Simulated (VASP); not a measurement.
# YN (Fm-3m) in VASP: single point with PBEsol

Aim: the single point of YN with PBEsol.

All numbers are computed with VASP 6.6.1; they aren't measurements. Logs are shortened: lines on timing, memory, paths and dates and some standing lists are left out, and cuts for length are marked.

## 1. The cell of the first run

Symmetry: Fm-3m, No. 225, cubic system. The conventional cell has a = 4.973 Å, b = 4.973 Å, c = 4.973 Å, α = 90.00°, β = 90.00°, γ = 90.00°. Y (site symmetry m-3m) has 6 N at 2.49 Å within 3.3 Å. Within 3.3 Å of N (site symmetry m-3m) lie 6 Y at 2.49 Å.

## 2. Single point, PBEsol (volume scaled by 1.06)

INCAR

```
PREC = Accurate
ENCUT = 600
EDIFF = 1E-6
ISMEAR = -1
SIGMA = 0.05
LREAL = False
LASPH = True
NELM = 120
ALGO = Normal
ISIF = 2
LWAVE = False
LCHARG = False
GGA = PS
NBANDS = 15
GGA_COMPAT = False
```

KPOINTS

```
Automatic mesh
0
Gamma
  9 9 9
```

POSCAR

```
YN
1.0
    0.0000000000      2.4863258675      2.4863258675
    2.4863258675      0.0000000000      2.4863258675
    2.4863258675      2.4863258675      0.0000000000
Y N
1 1
Direct
    0.0000000000      0.0000000000      0.0000000000
    0.5000000000      0.5000000000      0.5000000000
```

Potentials or basis: VASP PAW PBE potentials, release 64 (Y_sv, N).

Started as:

```console
$ cat potpaw_PBE.64/Y_sv/POTCAR potpaw_PBE.64/N/POTCAR > POTCAR
$ mpirun -np 1 vasp_std > vasp.out
```

OUTCAR:

```text
PREC = Accurate
   ENCUT = 600
   EDIFF = 1E-6
   ISMEAR = -1
   LREAL = False
   LASPH = True
   NELM = 120
   ISIF = 2
   GGA = PS

 ion  position               nearest neighbor table
   1  0.000  0.000  0.000-   2 2.49   2 2.49   2 2.49   2 2.49   2 2.49   2 2.49
   2  0.500  0.500  0.500-   1 2.49   1 2.49   1 2.49   1 2.49   1 2.49   1 2.49

  LATTYP: Found a face centered cubic cell.
 ALAT       =     4.9726517350

  Lattice vectors:

 A1 = (   0.0000000000,   2.4863258675,   2.4863258675)
 A2 = (   2.4863258675,   0.0000000000,   2.4863258675)
 A3 = (   2.4863258675,   2.4863258675,   0.0000000000)

Analysis of symmetry for initial positions (statically):
=====================================================================
 Subroutine PRICEL returns:
 Original cell was already a primitive cell.

 Routine SETGRP: Setting up the symmetry group for a
 face centered cubic supercell.

 Subroutine GETGRP returns: Found 48 space group operations
 (whereof 48 operations were pure point group operations)
 out of a pool of 48 trial point group operations.

The static configuration has the point symmetry O_h .

Analysis of symmetry for dynamics (positions and initial velocities):
=====================================================================
 Subroutine PRICEL returns:
 Original cell was already a primitive cell.

 Routine SETGRP: Setting up the symmetry group for a
 face centered cubic supercell.

 Subroutine GETGRP returns: Found 48 space group operations
 (whereof 48 operations were pure point group operations)
 out of a pool of 48 trial point group operations.

The dynamic configuration has the point symmetry O_h .

 Subroutine INISYM returns: Found 48 space group operations
 (whereof 48 operations are pure point group operations),
 and found     1 'primitive' translations

----------------------------------------------------------------------------------------

                                     Primitive cell

  volume of cell :      30.7400

  direct lattice vectors                    reciprocal lattice vectors
     0.000000000  2.486325868  2.486325868    -0.201099947  0.201099947  0.201099947
     2.486325868  0.000000000  2.486325868     0.201099947 -0.201099947  0.201099947
     2.486325868  2.486325868  0.000000000     0.201099947  0.201099947 -0.201099947

  length of vectors
     3.516195762  3.516195762  3.516195762     0.348315325  0.348315325  0.348315325

  position of ions in fractional coordinates (direct lattice)
     0.000000000  0.000000000  0.000000000
     0.500000000  0.500000000  0.500000000

  ion indices of the primitive-cell ions
   primitive index   ion index
                 1           1
                 2           2
[... 79 lines left out ...]
   ISYM   =      2    0-nonsym 1-usesym 2-fastsym
   POTIM  = 0.5000    time-step for ionic-motion
   TEBEG  =    0.0;   TEEND  =   0.0 temperature during run
   PSTRESS=    0.0 pullay stress
   NELECT =      16.0000    total number of electrons
   NUPDOWN=      -1.0000    fix difference up-down
   EMIN   =  10.00;   EMAX   =-10.00  energy-range for DOS
   EFERMI =   0.00;   METHOD = LEGACY
   ISMEAR =    -1;   SIGMA  =   0.05  broadening in eV -4-tet -1-fermi 0-gaus
   EFERMI_NEDOS =   21; number of points for ismear=-14 and -15
   IALGO  =     38    algorithm
   IMIX   =      4    mixing-type and parameters
     AMIX     =   0.40;   BMIX     =  1.00
     AMIX_MAG =   1.60;   BMIX_MAG =  1.00
  volume/ion in A,a.u.               =      15.37       103.72
  Fermi-wavevector in a.u.,A,eV,Ry     =   1.316882  2.488546 23.594918  1.734178
  Thomas-Fermi vector in A             =   2.446962
   LORBIT       =      0    0 simple, 1 ext, 2 COOP (PROOUT), +10 PAW based schemes
   GGA     = PS    functional components
   LHFCALC =     F    Hartree Fock is set to
   AEXX    =    0.0000 exact exchange contribution
   IVDW    =     0    specifies the selected vdW correction
   LEPSILON=     F    determine dielectric tensor
   LRPA    =     F    only Hartree local field effects (RPA)
 non-spin polarized calculation
  energy-cutoff  :      600.00
  volume of cell :       30.74
 maximum number of plane-waves:      1037
   NGX = 13   NGY = 13   NGZ = 13

 number of electron      15.9999998 magnetization

 Free energy of the ion-electron system (eV)
  ---------------------------------------------------
  ext. energy  EPLUGINS =         0.00000000
  ---------------------------------------------------
  free energy    TOTEN  =       -19.05830248 eV

  energy without entropy =      -19.05797671  energy(sigma->0) =      -19.05813960

 E-fermi :   3.8163     XC(G=0): -11.2007

 val. band max:        3.7073349247   @ k =   0.0000   0.0000   0.0000
 cond. band min:       3.9598145422   @ k =   0.4444   0.4444   0.0000
 fundamental gap:      0.2524796175
 Fermi energy:         3.8162915021

 k-point     1 :       0.0000    0.0000    0.0000
  band No.  band energies     occupation
      1     -37.2083      2.00000
      2     -16.9140      2.00000
      3     -16.9140      2.00000
      4     -16.9140      2.00000
      5      -9.0262      2.00000
      6       3.7073      1.79672
      7       3.7073      1.79672
      8       3.7073      1.79672
      9       6.7226      0.00000
     10       6.7226      0.00000
     11       6.7226      0.00000
     12       7.3272      0.00000
     13       8.6047      0.00000
     14       8.6047      0.00000
[... 401 lines left out ...]
      2     -17.6269      2.00000
      3     -17.1851      2.00000
      4     -17.1851      2.00000
      5      -8.5240      2.00000
      6       1.9651      2.00000
      7       3.2643      1.99997
      8       3.2643      1.99997
      9       3.9598      0.10727
     10      10.1829      0.00000
     11      10.3090      0.00000
     12      11.1578      0.00000
     13      11.1578      0.00000
     14      13.3853      0.00000
     15      14.7748      0.00000

 [... further k-points ...]
[... 5 lines left out ...]
  --------------------------------------------------------------------------------------
  -------------------------------------------------------------------------------------
  Total       -2.0392351     -2.0392351     -2.0392351      0.0000000     -0.0000000      0.0000000
  in kB     -106.2854295   -106.2854295   -106.2854295      0.0000000     -0.0000000      0.0000000
  external PRESSURE =    -106.2854295 kB  Pullay stress =       0.0000000 kB

 VOLUME and BASIS-vectors are now :
 -----------------------------------------------------------------------------
  energy-cutoff  :      600.00
  volume of cell :       30.74
      direct lattice vectors                 reciprocal lattice vectors
     0.000000000  2.486325868  2.486325868    -0.201099947  0.201099947  0.201099947
     2.486325868  0.000000000  2.486325868     0.201099947 -0.201099947  0.201099947
     2.486325868  2.486325868  0.000000000     0.201099947  0.201099947 -0.201099947

 POSITION                                       TOTAL-FORCE (eV/Angst)
 -----------------------------------------------------------------------------------
      0.00000      0.00000      0.00000        -0.000000      0.000000      0.000000
      2.48633      2.48633      2.48633         0.000000     -0.000000     -0.000000
 -----------------------------------------------------------------------------------
    total drift:                                0.000000      0.000000      0.000000

  FREE ENERGIE OF THE ION-ELECTRON SYSTEM (eV)
  ---------------------------------------------------
  free  energy   TOTEN  =       -19.0583024780 eV

  energy  without entropy=      -19.0579767123  energy(sigma->0) =      -19.05813960
```

stdout:

```text
POSCAR found type information on POSCAR Y N
 POSCAR found :  2 types and       2 ions
 scaLAPACK will be used
 -----------------------------------------------------------------------------
|                                                                             |
|                                                                             |
|     You enforced a specific xc type in the INCAR file but a different       |
|     I HOPE YOU KNOW WHAT YOU ARE DOING!                                     |
|                                                                             |
 -----------------------------------------------------------------------------

 LDA part: xc-table for (Slater+PW92), standard interpolation
 POSCAR, INCAR and KPOINTS ok, starting setup
 FFT: planning ... GRIDC
 FFT: planning ... GRID_SOFT
 FFT: planning ... GRID
 WAVECAR not read
 entering main loop
```

Wall time 19 s (1 thread of Intel Xeon Platinum 8259CL at 2.50GHz (Skylake/Cascade Lake), shared host); peak memory 0.18 GiB.

What came out:

- Free energy: -19.0583 eV
- Pressure: -10.6 GPa
- Band gap on the k mesh: 0.25 eV, indirect (least direct gap 0.70 eV)

Caveat: the PAW data sets were made with another functional, which shifts forces and pressure a little. A k mesh can miss the band edges.
